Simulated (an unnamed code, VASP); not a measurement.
**AsP in VASP and in the unnamed code**

```
P As
1.0
     3.60517    0.00000    0.00000
    -1.80259    3.12217    0.00000
     0.00000    0.00000   26.28277
P As
1 1
Direct
  0.33333 0.66667 0.32300
  0.66667 0.33333 0.37104
```

Change from the starting cell: hydrostatic strain +5.0%.

Alike in both runs: task single point; functional HSE06; k mesh 6 × 6 × 1; no spin polarisation.

|  | VASP | unnamed code |
| --- | --- | --- |
| version | VASP 6.6.1 | unnamed code |
| potentials or method | VASP PAW PBE potentials, release 64 (P, As) | plane waves, PAW |
| plane-wave cutoff (eV) | 400 | 420 |
| occupations | gaussian, width 0.01 eV | fixed |
| valence electrons in the cell | 10 | 20 |

The unnamed code gave:

- gap on the k mesh at the Fermi level (eV): 2.31
- rms of the force components (eV/Å): 0.084

Which values does VASP return?

gap on the k mesh at the Fermi level (eV): 2.31; rms of the force components (eV/Å): 0.099.

Atom by atom the forces differ by 0.016 eV/Å (rms over components). VASP's potentials hold 10 valence electrons a cell and the unnamed code's 20, so a difference there can come from the potentials and not from the codes. The unnamed code's warnings: stress exchange threshold loose, stress scf threshold loose.

How long it took:

- unnamed code: 56 s of wall time on 4 threads of an Arm Neoverse V1, started by `dft run input.yaml --threads 4 --pin off --max-ram 5529MiB --backend cpu --events-out ev --progress --plain --runs-dir out`.

Each run was timed once on a shared host, so it is rough. A run may also have computed things that aren't shown. The unnamed code was a development build.
